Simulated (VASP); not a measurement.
# TiB4 (I-43m) in VASP: single point with PBE

Aim: the single point of TiB4 with PBE.

Everything below comes from runs of VASP 6.6.1. Logs are shortened: lines on timing, memory, paths and dates and some standing lists are left out, and cuts for length are marked.

## 1. The cell of the first run

It takes space group I-43m (No. 217, cubic). Conventional cell: a = 4.842 Å, b = 4.842 Å, c = 4.842 Å, α = 90.00°, β = 90.00°, γ = 90.00°. Within 2.0 Å of Ti (site symmetry -43m) lie 4 B at 1.47 Å. Within 2.0 Å of B (site symmetry 3m) lie 1 Ti at 1.47 Å.

The cell was generated, and may not be a known phase.

## 2. Single point, PBE

Input file INCAR:

```
PREC     = Accurate       # precision mode
ENCUT    = 500            # plane-wave cutoff, eV
EDIFF    = 1E-6           # SCF threshold, eV
ISMEAR   = 0              # smearing method
SIGMA    = 0.1            # smearing width, eV
LREAL    = F              # projectors in reciprocal space
LASPH    = T              # aspherical terms in the spheres
NELM     = 120            # most SCF steps
ALGO     = Normal         # electronic algorithm
ISIF     = 2              # what is computed and relaxed
LWAVE    = F              # write WAVECAR
LCHARG   = F              # write CHGCAR
GGA      = PE             # functional
NBANDS   = 20             # bands
GGA_COMPAT= F
```

Input file KPOINTS:

```
regular mesh
0
Gamma
  6 6 6
```

Input file POSCAR:

```
TiB4
1.0
   -2.4210349600      2.4210349600      2.4210349600
    2.4210349600     -2.4210349600      2.4210349600
    2.4210349600      2.4210349600     -2.4210349600
Ti B
1 4
Direct
    0.0000000000      0.0000000000      0.0000000000
    0.3495999900      0.3495999900      0.3495999900
    0.6504000100      0.0000000000      0.0000000000
    0.0000000000      0.0000000000      0.6504000100
    0.0000000000      0.6504000100      0.0000000000
```

Potentials or basis: VASP PAW PBE potentials, release 64 (Ti_sv, B).

Launch:

```sh
$ cat potpaw_PBE.64/Ti_sv/POTCAR potpaw_PBE.64/B/POTCAR > POTCAR
$ mpirun -np 1 vasp_std > vasp.out
```

OUTCAR:

```text
PREC = Accurate
   ENCUT = 500
   EDIFF = 1E-6
   ISMEAR = 0
   LREAL = F
   LASPH = T
   NELM = 120
   ISIF = 2
   GGA = PE

 ion  position               nearest neighbor table
   1  0.000  0.000  0.000-   2 1.47   3 1.47   4 1.47   5 1.47
   2  0.350  0.350  0.350-   1 1.47
   3  0.650  0.000  0.000-   1 1.47
   4  0.000  0.000  0.650-   1 1.47
   5  0.000  0.650  0.000-   1 1.47

  LATTYP: Found a body centered cubic cell.
 ALAT       =     4.8420699200

  Lattice vectors:

 A1 = (  -2.4210349600,   2.4210349600,   2.4210349600)
 A2 = (   2.4210349600,  -2.4210349600,   2.4210349600)
 A3 = (   2.4210349600,   2.4210349600,  -2.4210349600)

Analysis of symmetry for initial positions (statically):
=====================================================================
 Subroutine PRICEL returns:
 Original cell was already a primitive cell.

 Routine SETGRP: Setting up the symmetry group for a
 body centered cubic supercell.

 Subroutine GETGRP returns: Found 24 space group operations
 (whereof 24 operations were pure point group operations)
 out of a pool of 48 trial point group operations.

The static configuration has the point symmetry T_d .

Analysis of symmetry for dynamics (positions and initial velocities):
=====================================================================
 Subroutine PRICEL returns:
 Original cell was already a primitive cell.

 Routine SETGRP: Setting up the symmetry group for a
 body centered cubic supercell.

 Subroutine GETGRP returns: Found 24 space group operations
 (whereof 24 operations were pure point group operations)
 out of a pool of 48 trial point group operations.

The dynamic configuration has the point symmetry T_d .

 Subroutine INISYM returns: Found 24 space group operations
 (whereof 24 operations are pure point group operations),
 and found     1 'primitive' translations

----------------------------------------------------------------------------------------

                                     Primitive cell

  volume of cell :      56.7627

  direct lattice vectors                    reciprocal lattice vectors
    -2.421034960  2.421034960  2.421034960     0.000000000  0.206523247  0.206523247
     2.421034960 -2.421034960  2.421034960     0.206523247  0.000000000  0.206523247
     2.421034960  2.421034960 -2.421034960     0.206523247  0.206523247  0.000000000

  length of vectors
     4.193355558  4.193355558  4.193355558     0.292067976  0.292067976  0.292067976

  position of ions in fractional coordinates (direct lattice)
     0.000000000  0.000000000  0.000000000
     0.349599990  0.349599990  0.349599990
     0.650400010  0.000000000  0.000000000
     0.000000000  0.000000000  0.650400010
     0.000000000  0.650400010  0.000000000

  ion indices of the primitive-cell ions
   primitive index   ion index
                 1           1
                 2           2
                 3           3
                 4           4
                 5           5

----------------------------------------------------------------------------------------

 KPOINTS: regular mesh

Automatic generation of k-mesh.
 Grid dimensions read from file:
 generate k-points for:    6    6    6

 Generating k-lattice:

  Cartesian coordinates                     Fractional coordinates (reciprocal lattice)
     0.000000000  0.034420541  0.034420541     0.166666667  0.000000000  0.000000000
     0.034420541  0.000000000  0.034420541     0.000000000  0.166666667  0.000000000
     0.034420541  0.034420541  0.000000000     0.000000000  0.000000000  0.166666667

  Length of vectors
     0.048677996  0.048677996  0.048677996

  Shift w.r.t. Gamma in fractional coordinates (k-lattice)
     0.000000000  0.000000000  0.000000000

 Subroutine IBZKPT returns following result:
 ===========================================

 Found     16 irreducible k-points:

 Following reciprocal coordinates:
            Coordinates               Weight
  0.000000  0.000000  0.000000      1.000000
  0.166667  0.000000  0.000000     12.000000
  0.333333  0.000000  0.000000     12.000000
  0.500000  0.000000  0.000000      6.000000
  0.166667  0.166667  0.000000     24.000000
  0.333333  0.166667 -0.000000     48.000000
[... 8 lines left out ...]
  0.500000  0.500000  0.333333     12.000000
  0.500000  0.500000  0.500000      1.000000
   k-points           NKPTS =     16   k-points in BZ     NKDIM =     16   number of bands    NBANDS=     20
   number of dos      NEDOS =    301   number of ions     NIONS =      5
   total plane-waves  NPLWV =  32768
   dimension x,y,z NGX =    32 NGY =   32 NGZ =   32
   dimension x,y,z NGXF=    64 NGYF=   64 NGZF=   64
   ions per type =               1   4
   NGX,Y,Z   is equivalent  to a cutoff of  12.69, 12.69, 12.69 a.u.
   NGXF,Y,Z  is equivalent  to a cutoff of  25.37, 25.37, 25.37 a.u.
 SYSTEM =  unknown system
   PREC   = accura    normal or accurate (medium, high low for compatibility)
   ISTART =      0    job   : 0-new  1-cont  2-samecut
   ICHARG =      2    charge: 1-file 2-atom 10-const
   ISPIN  =      1    spin polarized calculation?
   LNONCOLLINEAR =      F non collinear calculations
   LSORBIT =      F    spin-orbit coupling
   LASPH  =      T    aspherical Exc in radial PAW
   ENCUT  =  500.0 eV  36.75 Ry    6.06 a.u.   7.65  7.65  7.65*2*pi/ulx,y,z
   NELM   =    120;   NELMIN=  2; NELMDL= -5     # of ELM steps
   EDIFF  = 0.1E-05   stopping-criterion for ELM
   LREAL  =      F    real-space projection
   EDIFFG = 0.1E-04   stopping-criterion for IOM
   NSW    =      0    number of steps for IOM
   IBRION =     -1    ionic relax: 0-MD 1-quasi-New 2-CG
   NFREE  =      0    steps in history (QN), initial steepest desc. (CG)
   ISIF   =      2    stress and relaxation
   ISYM   =      2    0-nonsym 1-usesym 2-fastsym
   POTIM  = 0.5000    time-step for ionic-motion
   TEBEG  =    0.0;   TEEND  =   0.0 temperature during run
   PSTRESS=    0.0 pullay stress
   NELECT =      24.0000    total number of electrons
   NUPDOWN=      -1.0000    fix difference up-down
   EMIN   =  10.00;   EMAX   =-10.00  energy-range for DOS
   EFERMI =   0.00;   METHOD = LEGACY
   ISMEAR =     0;   SIGMA  =   0.10  broadening in eV -4-tet -1-fermi 0-gaus
   EFERMI_NEDOS =   21; number of points for ismear=-14 and -15
   IALGO  =     38    algorithm
   IMIX   =      4    mixing-type and parameters
     AMIX     =   0.40;   BMIX     =  1.00
     AMIX_MAG =   1.60;   BMIX_MAG =  1.00
  volume/ion in A,a.u.               =      11.35        76.61
  Fermi-wavevector in a.u.,A,eV,Ry     =   1.228733  2.321969 20.541869  1.509785
  Thomas-Fermi vector in A             =   2.363647
   LORBIT       =      0    0 simple, 1 ext, 2 COOP (PROOUT), +10 PAW based schemes
   GGA     = PE    functional components
   LHFCALC =     F    Hartree Fock is set to
   AEXX    =    0.0000 exact exchange contribution
   IVDW    =     0    specifies the selected vdW correction
   LEPSILON=     F    determine dielectric tensor
   LRPA    =     F    only Hartree local field effects (RPA)
 non-spin polarized calculation
 Gauss-broadening in eV      SIGMA  =   0.10
  energy-cutoff  :      500.00
  volume of cell :       56.76
 maximum number of plane-waves:      1464
 NGX is ok and might be reduce to    32

 number of electron      24.0000002 magnetization

 Free energy of the ion-electron system (eV)
  ---------------------------------------------------
  ext. energy  EPLUGINS =         0.00000000
  ---------------------------------------------------
  free energy    TOTEN  =        -6.39504354 eV

  energy without entropy =       -6.37999065  energy(sigma->0) =       -6.38751709

 E-fermi :   3.7513     XC(G=0): -10.3792

 val. band max:        3.7067088836   @ k =   0.3333   0.1667   0.1667
 cond. band min:       3.7627401701   @ k =   0.1667   0.0000   0.0000
 fundamental gap:      0.0560312865
 Fermi energy:         3.7512586911

 k-point     1 :       0.0000    0.0000    0.0000
  band No.  band energies     occupation
      1     -50.1020      2.00000
      2     -27.3466      2.00000
      3     -27.3466      2.00000
      4     -27.3466      2.00000
      5      -5.4246      2.00000
      6       0.6782      2.00000
[... 12 lines left out ...]
     19       6.7164      0.00000
     20      10.2133      0.00000

 k-point     2 :       0.1667    0.0000    0.0000
  band No.  band energies     occupation
      1     -50.1022      2.00000
      2     -27.3470      2.00000
      3     -27.3461      2.00000
      4     -27.3460      2.00000
      5      -5.0956      2.00000
      6       0.2090      2.00000
[... 12 lines left out ...]
     19       7.7059      0.00000
     20      10.4127      0.00000

 k-point     3 :       0.3333    0.0000    0.0000
  band No.  band energies     occupation
      1     -50.1023      2.00000
      2     -27.3478      2.00000
      3     -27.3453      2.00000
      4     -27.3449      2.00000
      5      -4.1528      2.00000
      6      -1.0664      2.00000
[... 12 lines left out ...]
     19       9.1689      0.00000
     20      10.2686      0.00000

 k-point     4 :       0.5000    0.0000    0.0000
  band No.  band energies     occupation
      1     -50.1024      2.00000
      2     -27.3483      2.00000
      3     -27.3448      2.00000
      4     -27.3443      2.00000
      5      -2.9903      2.00000
      6      -2.3796      2.00000
[... 245 lines left out ...]
 k-point    15 :       0.5000    0.5000    0.3333
  band No.  band energies     occupation
      1     -50.1028      2.00000
      2     -27.3439      2.00000
      3     -27.3431      2.00000
      4     -27.3430      2.00000
      5      -1.7399      2.00000
      6      -1.7129      2.00000
[... 12 lines left out ...]
     19       9.9169      0.00000
     20      10.7725      0.00000

 k-point    16 :       0.5000    0.5000    0.5000
  band No.  band energies     occupation
      1     -50.1031      2.00000
      2     -27.3425      2.00000
      3     -27.3425      2.00000
      4     -27.3425      2.00000
      5      -1.0916      2.00000
      6      -1.0916      2.00000
[... 12 lines left out ...]
     19       9.7990      0.00000
     20      10.9198      0.00000

------------------------ aborting loop because EDIFF is reached ----------------------------------------

  FORCE on cell =-STRESS in cart. coord.  units (eV):
  Direction    XX          YY          ZZ          XY          YZ          ZX
  --------------------------------------------------------------------------------------
  -------------------------------------------------------------------------------------
  Total       23.5679864     23.5679864     23.5679864      0.0000000      0.0000000     -0.0000000
  in kB      665.2270297    665.2270297    665.2270297      0.0000000      0.0000000     -0.0000000
  external PRESSURE =     665.2270297 kB  Pullay stress =       0.0000000 kB

 VOLUME and BASIS-vectors are now :
 -----------------------------------------------------------------------------
  energy-cutoff  :      500.00
  volume of cell :       56.76
      direct lattice vectors                 reciprocal lattice vectors
    -2.421034960  2.421034960  2.421034960     0.000000000  0.206523247  0.206523247
     2.421034960 -2.421034960  2.421034960     0.206523247  0.000000000  0.206523247
     2.421034960  2.421034960 -2.421034960     0.206523247  0.206523247  0.000000000

 POSITION                                       TOTAL-FORCE (eV/Angst)
 -----------------------------------------------------------------------------------
      0.00000      0.00000      0.00000         0.000000     -0.000000     -0.000000
      0.84639      0.84639      0.84639         9.052013      9.052013      9.052013
     -1.57464      1.57464      1.57464         9.052013     -9.052013     -9.052013
      1.57464      1.57464     -1.57464        -9.052013     -9.052013      9.052013
      1.57464     -1.57464      1.57464        -9.052013      9.052013     -9.052013
 -----------------------------------------------------------------------------------
    total drift:                               -0.000006     -0.000006     -0.000007

  FREE ENERGIE OF THE ION-ELECTRON SYSTEM (eV)
  ---------------------------------------------------
  free  energy   TOTEN  =        -6.3950435362 eV

  energy  without entropy=       -6.3799906515  energy(sigma->0) =       -6.38751709
```

Run time: 17 s. Hardware: 1 thread of Intel Xeon (Emerald Rapids), shared host; peak memory 0.17 GiB.

What came out:

- Free energy: -6.3950 eV
- Pressure: 66.5 GPa
- Largest force: 15.679 eV/Å
- Band gap on the k mesh: zero (bands 12 and 13 overlap by 2.82 eV)

Forces on the atoms (eV/Å):
```
Ti   0.000  0.000  0.000
B    9.052  9.052  9.052
B    9.052 -9.052 -9.052
B   -9.052 -9.052  9.052
B   -9.052  9.052 -9.052
```

Caveat: atoms lie so close that the PAW spheres overlap strongly, which falsifies energies and pressures; the cell stands under pressure; forces of over 1 eV/Å act on the atoms, so gaps and moduli don't describe the material at rest.

The gap in the log of VASP goes by the Fermi energy; the results here count the filled bands.